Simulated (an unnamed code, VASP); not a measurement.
## Two plane-wave programs on Zr3SiO8

```
Zr Si O
1.0
     6.11271    0.00000    0.00000
     0.00000    6.11271    0.00000
     0.00000    0.00000    8.73225
Zr Si O
3 1 8
Cartesian
  3.0564 0.0000 2.4267
  0.0000 3.0564 6.3056
  3.0564 3.0564 0.0000
  0.0000 0.0000 4.3661
  0.0000 4.7474 5.2800
  3.0564 1.5152 1.2065
  0.0000 1.3654 5.2800
  3.0564 4.5975 1.2065
  1.3654 0.0000 3.4523
  4.5975 3.0564 7.5257
  4.7474 0.0000 3.4523
  1.5152 3.0564 7.5257
```

Alike in both runs: task single point; functional PBE; k mesh 4 × 4 × 4; occupations gaussian, width 0.02 eV; no spin polarisation.

```csv
,VASP,unnamed code
version,VASP 6.6.1,unnamed code
potentials or method,"VASP PAW PBE potentials, release 64 (Zr_sv, Si, O)","scalar-relativistic, plane waves, PAW"
plane-wave cutoff (eV),520,420
valence electrons in the cell,88,88
```

```tsv
	VASP	unnamed code	unnamed code less VASP
gap on the k mesh at the Fermi level (eV)	4.53	4.53	+0.003
least direct gap on the mesh (eV)	4.53	4.53	+0.003
pressure (GPa)	0.2	0.0	-0.16
rms of the force components (eV/Å)	0.009	0.003	-0.0061
```

Atom by atom the forces differ by 0.009 eV/Å (rms over components). The unnamed code's warnings: xc potential rough in thin density.

How long it took:

|  | VASP | unnamed code |
| --- | --- | --- |
| wall time | not given | 100 s |
| run on | 1 core | 1 thread |
| processor | Intel Xeon Platinum 8488C (Sapphire Rapids) | AMD EPYC 9R45 (Zen 5) |
| launch command | `mpirun -np 1 vasp_std > vasp.out` | `dft run input.yaml --threads 1 --pin off --max-ram 2560MiB --backend cpu --events-out ev --progress --plain --runs-dir out` |

Each run was timed once on a shared host, so it is rough. A time includes anything else that the run computed. The unnamed code was a development build.
